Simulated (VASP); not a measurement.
MgCr, 2 atoms in the cell. The structure is cubic, space group Pm-3m (No. 221). The conventional cell has a = 3.316 Å, b = 3.316 Å, c = 3.316 Å, α = 90.00°, β = 90.00°, γ = 90.00°. Within 3.8 Å of Mg (site symmetry m-3m) lie 8 Cr at 2.87 Å and 6 Mg at 3.32 Å. Within 3.8 Å of Cr (site symmetry m-3m) lie 8 Mg at 2.87 Å and 6 Cr at 3.32 Å. 

| Quantity | Value |
| --- | --- |
| Program | VASP 6.6.1 |
| Task | single point |
| Functional | PBE |
| Potentials or basis | VASP PAW PBE potentials, release 64 (Mg, Cr_pv) |
| Cutoff | 600 eV |
| k mesh | 6 × 6 × 6 |
| Occupations | gaussian, width 0.1 eV |
| Spin | collinear spin, ferromagnetic start |
| Starting moments | [0.0, 3.41] μB |
| Dipole correction | no |
| Further INCAR settings | ALGO = Normal; EDIFF = 1e-06; NBANDS = 18 |

Potentials or basis: VASP PAW PBE potentials, release 64 (Mg, Cr_pv).

Run with:

```sh
$ cat potpaw_PBE.64/Mg/POTCAR potpaw_PBE.64/Cr_pv/POTCAR > POTCAR
$ mpirun -np 1 vasp_std > vasp.out
```

Hardware: 1 thread of Intel Xeon 8481C, with other jobs on the host.

**Question.** How long does it take, and how much memory?

**Answer.** It took 36 s on 1 thread of Intel Xeon 8481C, on a shared host, peak memory 0.19 GiB. Counts: scf iterations 14, k points 20.
